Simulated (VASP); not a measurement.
# HfH3 (P1) in VASP: a series of runs

Runs on HfH3. Level: PBEsol. Tasks: single point.

Program: VASP 6.6.1. These are calculated values, not measurements. Logs are shortened: lines on timing, memory, paths and dates and some standing lists are left out, and cuts for length are marked.

## (1) The cell of the first run

The typed cell holds 4 atoms: a = 3.739 Å, b = 3.734 Å, c = 3.772 Å, α = 132.10°, β = 131.83°, γ = 69.89°.

## (2) Single point, PBEsol (atoms moved at random and the cell strained at random)

INCAR

```
PREC     = Accurate       # precision mode
ENCUT    = 520            # plane-wave cutoff, eV
EDIFF    = 1E-6           # SCF threshold, eV
ISMEAR   = 0              # smearing method
SIGMA    = 0.1            # smearing width, eV
LREAL    = False          # projectors in reciprocal space
LASPH    = True           # aspherical terms in the spheres
NELM     = 100            # most SCF steps
ALGO     = Normal         # electronic algorithm
ISIF     = 2              # what is computed and relaxed
LWAVE    = False          # write WAVECAR
LCHARG   = False          # write CHGCAR
GGA      = PS             # functional
NBANDS   = 14             # bands
```

KPOINTS

```
regular mesh
0
Gamma
  10 10 12
```

POSCAR

```
HfH3
1.0
   -1.5173718024      1.5127131873      3.0645248884
    1.5000962181     -1.5230054969      3.0610113946
    1.5468286046      1.5524622992     -3.0697032564
Hf H
1 3
Direct
   -0.0024305493     -0.0042840789     -0.0091115044
    0.7327366297      0.2575173375      0.4856980368
    0.2215217176      0.7214417898      0.4819484928
    0.5036319239      0.5125146431     -0.0209624567
```

Potentials or basis: VASP PAW PBE potentials, release 64 (Hf_pv, H).

The run is started by

```
$ cat potpaw_PBE.64/Hf_pv/POTCAR potpaw_PBE.64/H/POTCAR > POTCAR
$ mpirun -np 1 vasp_std > vasp.out
```

OUTCAR:

```text
PREC = Accurate
   ENCUT = 520
   EDIFF = 1E-6
   ISMEAR = 0
   LREAL = False
   LASPH = True
   NELM = 100
   ISIF = 2
   GGA = PS

 ion  position               nearest neighbor table
   1  0.998  0.996  0.991-   3 2.06   3 2.09   4 2.12   2 2.13   2 2.13   4 2.16   4 2.17   2 2.18
                             2 2.21   4 2.21   3 2.25   3 2.27
   2  0.733  0.258  0.486-   1 2.13   1 2.13   1 2.18   1 2.21
   3  0.222  0.721  0.482-   1 2.06   1 2.09   1 2.25   1 2.27
   4  0.504  0.513  0.979-   1 2.12   1 2.16   1 2.17   1 2.21

  LATTYP: Found a triclinic cell.
 ALAT       =     3.0653213994
 B/A-ratio  =     1.3963528472
 C/A-ratio  =     1.2304495101
 COS(alpha) =     0.0021399646
 COS(beta)  =     0.4169019389
 COS(gamma) =     0.7024255745

  Lattice vectors:

 A1 = (  -0.0294568022,  -3.0651754865,   0.0051783680)
 A2 = (   3.0174680205,  -3.0357186842,  -0.0035134938)
 A3 = (  -1.5468286046,  -1.5524622992,   3.0697032564)

Analysis of symmetry for initial positions (statically):
=====================================================================
 Subroutine PRICEL returns:
 Original cell was already a primitive cell.

 Routine SETGRP: Setting up the symmetry group for a
 triclinic supercell.

 Subroutine GETGRP returns: Found  1 space group operations
 (whereof  1 operations were pure point group operations)
 out of a pool of  2 trial point group operations.

The static configuration has the point symmetry C_1 .

Analysis of symmetry for dynamics (positions and initial velocities):
=====================================================================
 Subroutine PRICEL returns:
 Original cell was already a primitive cell.

 Routine SETGRP: Setting up the symmetry group for a
 triclinic supercell.

 Subroutine GETGRP returns: Found  1 space group operations
 (whereof  1 operations were pure point group operations)
 out of a pool of  2 trial point group operations.

The dynamic configuration has the point symmetry C_1 .

 Subroutine INISYM returns: Found  1 space group operations
 (whereof  1 operations are pure point group operations),
 and found     1 'primitive' translations

----------------------------------------------------------------------------------------

                                     Primitive cell

  volume of cell :      28.6013

  direct lattice vectors                    reciprocal lattice vectors
    -1.517371802  1.512713187  3.064524888    -0.002689730  0.326548157  0.163792103
     1.500096218 -1.523005497  3.061011395     0.328695950 -0.002881461  0.164173178
     1.546828605  1.552462299 -3.069703256     0.325080055  0.323123992  0.001459732

  length of vectors
     3.739255429  3.733580743  3.771723214     0.365333802  0.367426404  0.458353889

  position of ions in fractional coordinates (direct lattice)
     0.997569451  0.995715921  0.990888496
     0.732736630  0.257517337  0.485698037
     0.221521718  0.721441790  0.481948493
     0.503631924  0.512514643  0.979037543

  ion indices of the primitive-cell ions
   primitive index   ion index
                 1           1
                 2           2
                 3           3
                 4           4

----------------------------------------------------------------------------------------

 KPOINTS: regular mesh

Automatic generation of k-mesh.
 Grid dimensions read from file:
 generate k-points for:   10   10   12

 Generating k-lattice:

  Cartesian coordinates                     Fractional coordinates (reciprocal lattice)
    -0.000268973  0.032654816  0.016379210     0.100000000  0.000000000 -0.000000000
     0.032869595 -0.000288146  0.016417318     0.000000000  0.100000000 -0.000000000
     0.027090005  0.026926999  0.000121644    -0.000000000  0.000000000  0.083333333

  Length of vectors
     0.036533380  0.036742640  0.038196157

  Shift w.r.t. Gamma in fractional coordinates (k-lattice)
     0.000000000  0.000000000  0.000000000

 Subroutine IBZKPT returns following result:
 ===========================================

 Found    604 irreducible k-points:

 Following reciprocal coordinates:
            Coordinates               Weight
  0.000000  0.000000  0.000000      1.000000
  0.100000 -0.000000 -0.000000      2.000000
  0.200000 -0.000000 -0.000000      2.000000
  0.300000 -0.000000  0.000000      2.000000
  0.400000  0.000000 -0.000000      2.000000
  0.500000 -0.000000  0.000000      1.000000
[... 16 lines left out ...]
 -0.400000  0.200000 -0.000000      2.000000
 -0.300000  0.200000  0.000000      2.000000
 [... further k-points ...]
   k-points           NKPTS =    604   k-points in BZ     NKDIM =    604   number of bands    NBANDS=     14
   number of dos      NEDOS =    301   number of ions     NIONS =      4
   total plane-waves  NPLWV =  21952
   dimension x,y,z NGX =    28 NGY =   28 NGZ =   28
   dimension x,y,z NGXF=    56 NGYF=   56 NGZF=   56
   ions per type =               1   3
   NGX,Y,Z   is equivalent  to a cutoff of  12.45, 12.47, 12.34 a.u.
   NGXF,Y,Z  is equivalent  to a cutoff of  24.90, 24.94, 24.68 a.u.
 SYSTEM =  unknown system
   PREC   = accura    normal or accurate (medium, high low for compatibility)
   ISTART =      0    job   : 0-new  1-cont  2-samecut
   ICHARG =      2    charge: 1-file 2-atom 10-const
   ISPIN  =      1    spin polarized calculation?
   LNONCOLLINEAR =      F non collinear calculations
   LSORBIT =      F    spin-orbit coupling
   LASPH  =      T    aspherical Exc in radial PAW
   ENCUT  =  520.0 eV  38.22 Ry    6.18 a.u.   6.95  6.94  7.01*2*pi/ulx,y,z
   NELM   =    100;   NELMIN=  2; NELMDL= -5     # of ELM steps
   EDIFF  = 0.1E-05   stopping-criterion for ELM
   LREAL  =      F    real-space projection
   EDIFFG = 0.1E-04   stopping-criterion for IOM
   NSW    =      0    number of steps for IOM
   IBRION =     -1    ionic relax: 0-MD 1-quasi-New 2-CG
   NFREE  =      0    steps in history (QN), initial steepest desc. (CG)
   ISIF   =      2    stress and relaxation
   ISYM   =      2    0-nonsym 1-usesym 2-fastsym
   POTIM  = 0.5000    time-step for ionic-motion
   TEBEG  =    0.0;   TEEND  =   0.0 temperature during run
   PSTRESS=    0.0 pullay stress
   NELECT =      13.0000    total number of electrons
   NUPDOWN=      -1.0000    fix difference up-down
   EMIN   =  10.00;   EMAX   =-10.00  energy-range for DOS
   EFERMI =   0.00;   METHOD = LEGACY
   ISMEAR =     0;   SIGMA  =   0.10  broadening in eV -4-tet -1-fermi 0-gaus
   EFERMI_NEDOS =   21; number of points for ismear=-14 and -15
   IALGO  =     38    algorithm
   IMIX   =      4    mixing-type and parameters
     AMIX     =   0.40;   BMIX     =  1.00
     AMIX_MAG =   1.60;   BMIX_MAG =  1.00
  volume/ion in A,a.u.               =       7.15        48.25
  Fermi-wavevector in a.u.,A,eV,Ry     =   1.258714  2.378625 21.556555  1.584362
  Thomas-Fermi vector in A             =   2.392310
   LORBIT       =      0    0 simple, 1 ext, 2 COOP (PROOUT), +10 PAW based schemes
   GGA     = PS    functional components
   LHFCALC =     F    Hartree Fock is set to
   AEXX    =    0.0000 exact exchange contribution
   IVDW    =     0    specifies the selected vdW correction
   LEPSILON=     F    determine dielectric tensor
   LRPA    =     F    only Hartree local field effects (RPA)
 non-spin polarized calculation
 Gauss-broadening in eV      SIGMA  =   0.10
  energy-cutoff  :      520.00
  volume of cell :       28.60
 maximum number of plane-waves:       785
   NGX = 13   NGY = 13   NGZ = 13

 number of electron      13.0000001 magnetization

 Free energy of the ion-electron system (eV)
  ---------------------------------------------------
  ext. energy  EPLUGINS =         0.00000000
  ---------------------------------------------------
  free energy    TOTEN  =       -21.49714937 eV

  energy without entropy =      -21.49188627  energy(sigma->0) =      -21.49451782

 E-fermi :   5.6559     XC(G=0): -11.6128

 val. band max:        5.6496526174   @ k =   0.0000   0.3000   0.2500
 cond. band min:       5.6596375038   @ k =   0.4000  -0.3000   0.1667
 fundamental gap:      0.0099848864
 Fermi energy:         5.6559204485

 k-point     1 :       0.0000    0.0000    0.0000
  band No.  band energies     occupation
      1     -26.0919      2.00000
      2     -25.6786      2.00000
      3     -25.6442      2.00000
      4      -6.7042      2.00000
      5       1.7539      2.00000
      6       3.4768      2.00000
      7       5.1201      2.00000
      8       6.4257      0.00000
      9       6.5317      0.00000
     10       9.7042      0.00000
     11      11.6710      0.00000
     12      12.5261      0.00000
     13      17.5063      0.00000
     14      17.6385      0.00000

 k-point     2 :       0.1000   -0.0000   -0.0000
  band No.  band energies     occupation
      1     -26.0974      2.00000
      2     -25.7431      2.00000
      3     -25.6420      2.00000
      4      -6.4397      2.00000
      5       1.8340      2.00000
      6       3.1584      2.00000
      7       4.4429      2.00000
      8       6.5951      0.00000
      9       7.4864      0.00000
     10       9.2792      0.00000
     11      11.3364      0.00000
     12      12.8891      0.00000
     13      17.4329      0.00000
     14      17.7621      0.00000
[... 343 lines left out ...]
      1     -26.2460      2.00000
      2     -26.0895      2.00000
      3     -25.8372      2.00000
      4      -3.0880      2.00000
      5      -0.5240      2.00000
      6       1.6952      2.00000
      7       4.8356      2.00000
      8       6.9513      0.00000
      9       7.5892      0.00000
     10      10.4386      0.00000
     11      12.1082      0.00000
     12      13.3116      0.00000
     13      15.3815      0.00000
     14      17.5275      0.00000

 k-point    24 :      -0.3000    0.2000    0.0000
  band No.  band energies     occupation
      1     -26.1024      2.00000
      2     -26.0688      2.00000
      3     -25.8489      2.00000
      4      -4.1949      2.00000
      5       0.3591      2.00000
      6       2.2948      2.00000
      7       5.0439      2.00000
      8       5.8996      0.00057
      9       6.5957      0.00000
     10      11.3391      0.00000
     11      12.0528      0.00000
     12      13.9434      0.00000
     13      16.3546      0.00000
     14      17.5572      0.00000

 [... further k-points ...]

------------------------ aborting loop because EDIFF is reached ----------------------------------------

  FORCE on cell =-STRESS in cart. coord.  units (eV):
  Direction    XX          YY          ZZ          XY          YZ          ZX
  --------------------------------------------------------------------------------------
  -------------------------------------------------------------------------------------
  Total       -0.5244588     -0.7973701     -1.6109421     -0.1473574     -0.0153892      0.0955752
  in kB      -29.3789161    -44.6667503    -90.2410916     -8.2546052     -0.8620642      5.3538934
  external PRESSURE =     -54.7622526 kB  Pullay stress =       0.0000000 kB

 VOLUME and BASIS-vectors are now :
 -----------------------------------------------------------------------------
  energy-cutoff  :      520.00
  volume of cell :       28.60
      direct lattice vectors                 reciprocal lattice vectors
    -1.517371802  1.512713187  3.064524888    -0.002689730  0.326548157  0.163792103
     1.500096218 -1.523005497  3.061011395     0.328695950 -0.002881461  0.164173178
     1.546828605  1.552462299 -3.069703256     0.325080055  0.323123992  0.001459732

 POSITION                                       TOTAL-FORCE (eV/Angst)
 -----------------------------------------------------------------------------------
      1.51272      1.53087      3.06324         0.041154     -0.129890     -0.145477
      0.02576      1.47025      1.54280        -0.150436      0.117340      0.062010
      1.49159     -0.01545      1.40776         0.102220     -0.018936      0.508823
      1.51903      1.50121      0.10685         0.007062      0.031486     -0.425357
 -----------------------------------------------------------------------------------
    total drift:                                0.000021     -0.000027     -0.000029

  FREE ENERGIE OF THE ION-ELECTRON SYSTEM (eV)
  ---------------------------------------------------
  free  energy   TOTEN  =       -21.4971493742 eV

  energy  without entropy=      -21.4918862674  energy(sigma->0) =      -21.49451782
```

Wall time 6.9 min (1 thread of Intel Xeon 8259CL, shared host); peak memory 0.36 GiB.

What came out:

| Item | Value |
| --- | --- |
| Free energy | -21.4971 eV |
| Pressure | -5.5 GPa |
| Largest force | 0.519 eV/Å |
| Band gap on the k mesh | zero (an odd number of electrons rules out a gap without spin polarisation) |

Forces on the atoms (eV/Å):
```
Hf   0.041 -0.130 -0.145
H   -0.150  0.117  0.062
H    0.102 -0.019  0.509
H    0.007  0.031 -0.425
```

Caveat: the cell differs from its parent crystal (atoms moved at random and the cell strained at random); the stress differs along the axes, from -9 to -3 GPa; the PAW data sets were made with another functional, which shifts forces and pressure a little; spin-orbit coupling is left out, which moves the levels of the heavy elements; an odd number of electrons without spin polarisation forces a metal; a magnetic or distorted state may lie lower.

(Continued in part 2 of 2.)
